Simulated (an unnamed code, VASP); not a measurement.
# AlN in VASP and in the unnamed code

```xyz
4
Lattice="3.1449 0.0000 0.0000 -1.5725 2.7236 0.0000 0.0000 0.0000 4.9525" Properties=species:S:1:pos:R:3 pbc="T T T"
Al    0.0000    1.8157   -0.0074
Al    1.5725    0.9079    2.4688
N     0.0000    1.8157    1.8993
N     1.5725    0.9079    4.3755
```

Alike in both runs: task single point; functional PBEsol; k mesh 9 × 9 × 4; no spin polarisation.

|  | VASP | unnamed code |
| --- | --- | --- |
| version | VASP 6.6.1 | unnamed code |
| potentials or method | VASP PAW PBE potentials, release 64 (Al, N) | scalar-relativistic, plane waves, PAW |
| plane-wave cutoff (eV) | 600 | 600 |
| occupations | gaussian, width 0.01 eV | fixed |
| valence electrons in the cell | 16 | 16 |

|  | VASP | unnamed code | unnamed code less VASP |
| --- | --- | --- | --- |
| gap on the k mesh at the Fermi level (eV) | 3.91 | 3.89 | -0.014 |
| least direct gap on the mesh (eV) | 3.91 | 3.89 | -0.014 |

VASP's potentials were made for PBE, not for PBEsol.

Time and hardware:

- unnamed code: 2.2 s of wall time on 4 threads of an Intel Xeon Platinum 8259CL (Skylake/Cascade Lake), started by `dft run input.yaml --threads 4 --pin off --max-ram 10240MiB --backend cpu --events-out ev --progress --plain --runs-dir out`.

Each time is that of a single run on a host shared with other jobs, which can slow it. A time includes anything else that the run computed. The unnamed code was a development build.
